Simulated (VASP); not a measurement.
# CdSiP2: relaxation of cell and atoms with PBE

CdSiP2:

```
CELL_PARAMETERS angstrom
-2.66672 2.66672 5.33345
2.66672 -2.66672 5.33345
2.66672 2.66672 -5.33345
ATOMIC_POSITIONS crystal
Cd 0.00000 0.00000 0.00000
Cd 0.75000 0.25000 0.50000
P 0.37500 0.37500 0.50000
P 0.12500 0.62500 0.00000
P 0.87500 0.87500 0.50000
P 0.62500 0.12500 0.00000
Si 0.50000 0.50000 0.00000
Si 0.25000 0.75000 0.50000
```

- Program: VASP 6.6.1
- Task: relaxation of cell and atoms
- Functional: PBE
- Potentials or basis: VASP PAW PBE potentials, release 64 (Cd, P, Si)
- Cutoff: 500 eV
- k mesh: 6 × 6 × 6
- Occupations: fermi-dirac, width 0.02 eV
- Spin: no spin polarisation
- Dipole correction: no
- Further INCAR settings: ALGO = Normal; EDIFF = 1e-07; IBRION = 2; EDIFFG = -0.005; NSW = 80; ISIF = 3

| Property | Result |
| --- | --- |
| Relaxed volume | 21.68 Å³/atom |
| Relaxed cell | a = 6.661 Å, b = 6.661 Å, c = 6.661 Å, α = 129.10°, β = 129.10°, γ = 74.86° |
| Space group after relaxing (to 0.1 Å) | I-42d (No. 122) |
| Energy gained by relaxing | 316.5 meV/atom |
| Ionic steps | 14 |
| Pressure after relaxing | 0.0 GPa |
| Band gap on the k mesh | 1.43 eV |

The path:
```csv
step,energy change (eV),largest force (eV/Å),pressure (GPa),volume (Å³)
1,0.0000,3.5215,15.67,151.71
2,-1.7554,0.7072,-7.08,196.19
3,-2.0256,1.2485,-3.12,181.90
4,-2.4085,0.5704,-1.02,175.67
5,-2.4924,0.0284,0.92,171.45
6,-2.5192,0.0617,-0.14,173.90
7,-2.5213,0.0936,-0.52,174.83
8,-2.5302,0.0770,-0.03,173.61
9,-2.5309,0.0707,0.16,173.14
10,-2.5318,0.0151,-0.10,173.65
11,-2.5318,0.0192,-0.08,173.61
12,-2.5319,0.0023,0.02,173.36
13,-2.5319,0.0033,0.02,173.38
14,-2.5320,0.0007,0.00,173.42
```

Final structure:
```cif
data_structure
_symmetry_space_group_name_H-M 'P 1'
_symmetry_Int_Tables_number 1
_cell_length_a 6.6614
_cell_length_b 6.6614
_cell_length_c 6.6614
_cell_angle_alpha 129.096
_cell_angle_beta 129.096
_cell_angle_gamma 74.857
_cell_volume 173.42
loop_
_atom_site_label
_atom_site_type_symbol
_atom_site_fract_x
_atom_site_fract_y
_atom_site_fract_z
_atom_site_occupancy
Cd1 Cd 0.00000 0.00000 0.00000 1
Cd2 Cd 0.75000 0.25000 0.50000 1
P1 P 0.37500 0.42126 0.54626 1
P2 P 0.17126 0.62500 0.04626 1
P3 P 0.87500 0.82874 0.45374 1
P4 P 0.57874 0.12500 0.95374 1
Si1 Si 0.50000 0.50000 0.00000 1
Si2 Si 0.25000 0.75000 0.50000 1
```

Levels at points of the mesh, in eV from the valence-band top:
```csv
k point,band 22,band 23,band 24,band 25,band 26,band 27,band 28,band 29,band 30,band 31
"(0.00, 0.00, 0.00)",-1.86,-1.86,-0.25,-0.25,0.00,1.43,1.79,2.01,3.31,3.31
"(0.50, 0.00, 0.00)",-2.57,-1.73,-1.52,-0.86,-0.48,2.46,2.73,2.96,3.98,4.33
"(0.50, 0.50, 0.00)",-1.75,-0.86,-0.86,-0.42,-0.42,1.83,1.83,2.96,2.96,3.76
"(0.50, 0.50, 0.50)",-1.84,-1.82,-1.82,-0.70,-0.70,1.99,1.99,2.04,2.04,3.06
```

Run time: 24 min on 1 thread of Oxide Virtual Turin-like Processor (shared host), peak memory 0.38 GiB.

A k mesh can miss the band edges.
